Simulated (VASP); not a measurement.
# RaSe (Fm-3m) in VASP: single point with PBEsol

Aim: the single point of RaSe with PBEsol.

All numbers are computed with VASP 6.6.1; they aren't measurements. Logs are shortened: lines on timing, memory, paths and dates and some standing lists are left out, and cuts for length are marked.

**1. The cell of the first run**

It takes space group Fm-3m (No. 225, cubic). The conventional cell has a = 6.748 Å, b = 6.748 Å, c = 6.748 Å, α = 90.00°, β = 90.00°, γ = 90.00°. Within 4.4 Å of Ra (site symmetry m-3m) lie 6 Se at 3.37 Å. Within 4.4 Å of Se (site symmetry m-3m) lie 6 Ra at 3.37 Å.

**2. Single point, PBEsol**

Input file POSCAR:

```
RaSe
1.0
    0.0000000000      3.3738798065      3.3738798065
    3.3738798065      0.0000000000      3.3738798065
    3.3738798065      3.3738798065      0.0000000000
Ra Se
1 1
Direct
    0.5000000000      0.5000000000      0.5000000000
    0.0000000000      0.0000000000      0.0000000000
```

Input file INCAR.step1:

```
PREC = Accurate
ENCUT = 520
EDIFF = 1E-7
ISMEAR = 0
SIGMA = 0.05
LREAL = False
LASPH = True
NELM = 60
ALGO = Normal
ISIF = 2
LWAVE = False
LCHARG = True
GGA = PS
NBANDS = 15
```

Input file KPOINTS.step1:

```
Automatic mesh
0
Gamma
  6 6 6
```

Input file INCAR.step2:

```
PREC = Accurate
ENCUT = 520
EDIFF = 1E-7
ISMEAR = -5
SIGMA = 0.05
LREAL = False
LASPH = True
NELM = 60
ALGO = Normal
ISIF = 2
LWAVE = False
LCHARG = False
GGA = PS
LORBIT = 11
NBANDS = 15
NEDOS = 1001
ICHARG = 11
```

Input file KPOINTS.step2:

```
Automatic mesh
0
Gamma
  9 9 9
```

Potentials or basis: VASP PAW PBE potentials, release 64 (Ra_sv, Se).

On the command line:

```
cat potpaw_PBE.64/Ra_sv/POTCAR potpaw_PBE.64/Se/POTCAR > POTCAR
cp INCAR.step1 INCAR
cp KPOINTS.step1 KPOINTS
mpirun -np 1 vasp_std > vasp.out
cp INCAR.step2 INCAR
cp KPOINTS.step2 KPOINTS
mpirun -np 1 vasp_std > vasp.out
```

OUTCAR:

```text
PREC = Accurate
   ENCUT = 520
   EDIFF = 1E-7
   ISMEAR = -5
   LREAL = False
   LASPH = True
   NELM = 60
   ISIF = 2
   GGA = PS
   LORBIT = 11
   ICHARG = 11

 ion  position               nearest neighbor table
   1  0.500  0.500  0.500-
   2  0.000  0.000  0.000-

  LATTYP: Found a face centered cubic cell.
 ALAT       =     6.7477596130

  Lattice vectors:

 A1 = (   0.0000000000,   3.3738798065,   3.3738798065)
 A2 = (   3.3738798065,   0.0000000000,   3.3738798065)
 A3 = (   3.3738798065,   3.3738798065,   0.0000000000)

Analysis of symmetry for initial positions (statically):
=====================================================================
 Subroutine PRICEL returns:
 Original cell was already a primitive cell.

 Routine SETGRP: Setting up the symmetry group for a
 face centered cubic supercell.

 Subroutine GETGRP returns: Found 48 space group operations
 (whereof 48 operations were pure point group operations)
 out of a pool of 48 trial point group operations.

The static configuration has the point symmetry O_h .

Analysis of symmetry for dynamics (positions and initial velocities):
=====================================================================
 Subroutine PRICEL returns:
 Original cell was already a primitive cell.

 Routine SETGRP: Setting up the symmetry group for a
 face centered cubic supercell.

 Subroutine GETGRP returns: Found 48 space group operations
 (whereof 48 operations were pure point group operations)
 out of a pool of 48 trial point group operations.

The dynamic configuration has the point symmetry O_h .

 Subroutine INISYM returns: Found 48 space group operations
 (whereof 48 operations are pure point group operations),
 and found     1 'primitive' translations

----------------------------------------------------------------------------------------

                                     Primitive cell

  volume of cell :      76.8102

  direct lattice vectors                    reciprocal lattice vectors
     0.000000000  3.373879807  3.373879807    -0.148197336  0.148197336  0.148197336
     3.373879807  0.000000000  3.373879807     0.148197336 -0.148197336  0.148197336
     3.373879807  3.373879807  0.000000000     0.148197336  0.148197336 -0.148197336

  length of vectors
     4.771386580  4.771386580  4.771386580     0.256685316  0.256685316  0.256685316

  position of ions in fractional coordinates (direct lattice)
[... 98 lines left out ...]
   IALGO  =     38    algorithm
   IMIX   =      4    mixing-type and parameters
     AMIX     =   0.40;   BMIX     =  1.00
     AMIX_MAG =   1.60;   BMIX_MAG =  1.00
  volume/ion in A,a.u.               =      38.41       259.17
  Fermi-wavevector in a.u.,A,eV,Ry     =   0.970455  1.833893 12.813724  0.941782
  Thomas-Fermi vector in A             =   2.100591
   LORBIT       =     11    0 simple, 1 ext, 2 COOP (PROOUT), +10 PAW based schemes
   GGA     = PS    functional components
   LHFCALC =     F    Hartree Fock is set to
   AEXX    =    0.0000 exact exchange contribution
   IVDW    =     0    specifies the selected vdW correction
   LEPSILON=     F    determine dielectric tensor
   LRPA    =     F    only Hartree local field effects (RPA)
 non-spin polarized calculation
 Fermi weights with tetrahedron method with Bloechl corrections
  energy-cutoff  :      520.00
  volume of cell :       76.81
 maximum number of plane-waves:      2085

 number of electron      16.0000000 magnetization

 Free energy of the ion-electron system (eV)
  ---------------------------------------------------
  ext. energy  EPLUGINS =         0.00000000
  ---------------------------------------------------
  free energy    TOTEN  =        -9.25459420 eV

  energy without entropy =       -9.25459420  energy(sigma->0) =       -9.25459420

 E-fermi :   1.8931     XC(G=0):  -8.7585

 val. band max:        1.8806015338   @ k =   0.0000   0.0000   0.0000
 cond. band min:       3.9755731150   @ k =   0.4444   0.4444   0.0000
 fundamental gap:      2.0949715812
 Fermi energy:         1.8930827742

 k-point     1 :       0.0000    0.0000    0.0000
  band No.  band energies     occupation
      1     -26.2888      2.00000
      2      -8.8535      2.00000
      3      -7.9289      2.00000
      4      -7.9289      2.00000
      5      -7.9289      2.00000
      6       1.8806      2.00000
      7       1.8806      2.00000
      8       1.8806      2.00000
      9       4.2857      0.00000
     10       5.7329      0.00000
     11       5.7329      0.00000
     12       5.7329      0.00000
     13       6.8075      0.00000
     14       6.8075      0.00000
[... 401 lines left out ...]
      2      -8.8792      2.00000
      3      -8.2702      2.00000
      4      -8.1288      2.00000
      5      -8.1288      2.00000
      6       1.4450      2.00000
      7       1.8213      2.00000
      8       1.8213      2.00000
      9       3.9756      0.00000
     10       6.8273      0.00000
     11       8.0113      0.00000
     12       9.1740      0.00000
     13       9.4300      0.00000
     14       9.6323      0.00000
     15       9.6323      0.00000

 [... further k-points ...]

------------------------ aborting loop because EDIFF is reached ----------------------------------------

  FORCE on cell =-STRESS in cart. coord.  units (eV):
  Direction    XX          YY          ZZ          XY          YZ          ZX
  --------------------------------------------------------------------------------------
  -------------------------------------------------------------------------------------
  Total        0.0018026      0.0018026      0.0018026      0.0000000     -0.0000000      0.0000000
  in kB        0.0375999      0.0375999      0.0375999      0.0000000     -0.0000000      0.0000000
  external PRESSURE =       0.0375999 kB  Pullay stress =       0.0000000 kB

 VOLUME and BASIS-vectors are now :
 -----------------------------------------------------------------------------
  energy-cutoff  :      520.00
  volume of cell :       76.81
      direct lattice vectors                 reciprocal lattice vectors
     0.000000000  3.373879807  3.373879807    -0.148197336  0.148197336  0.148197336
     3.373879807  0.000000000  3.373879807     0.148197336 -0.148197336  0.148197336
     3.373879807  3.373879807  0.000000000     0.148197336  0.148197336 -0.148197336

 POSITION                                       TOTAL-FORCE (eV/Angst)
 -----------------------------------------------------------------------------------
      3.37388      3.37388      3.37388         0.000000      0.000000      0.000000
      0.00000      0.00000      0.00000        -0.000000     -0.000000     -0.000000
 -----------------------------------------------------------------------------------
    total drift:                                0.000000      0.000000      0.000000

  FREE ENERGIE OF THE ION-ELECTRON SYSTEM (eV)
  ---------------------------------------------------
  free  energy   TOTEN  =        -9.2545941975 eV

  energy  without entropy=       -9.2545941975  energy(sigma->0) =       -9.25459420

 total charge

# of ion       s       p       d       f       tot
--------------------------------------------------
    1        1.979   5.270   0.180   0.032   7.461
    2        1.440   2.425   0.004   0.000   3.869
--------------------------------------------------
tot          3.419   7.695   0.184   0.032  11.330
```

It took 58 s on 1 thread of Intel Xeon Platinum 8375C at 2.90GHz (Ice Lake), shared host; peak memory 0.22 GiB.

What came out:

| Quantity | Value |
| --- | --- |
| Valence electrons inside the program's atomic spheres | Ra 7.46; Se 3.87 |

Caveat: the PAW data sets were made with another functional, which shifts forces and pressure a little; spin-orbit coupling is left out, which moves the levels of the heavy elements.
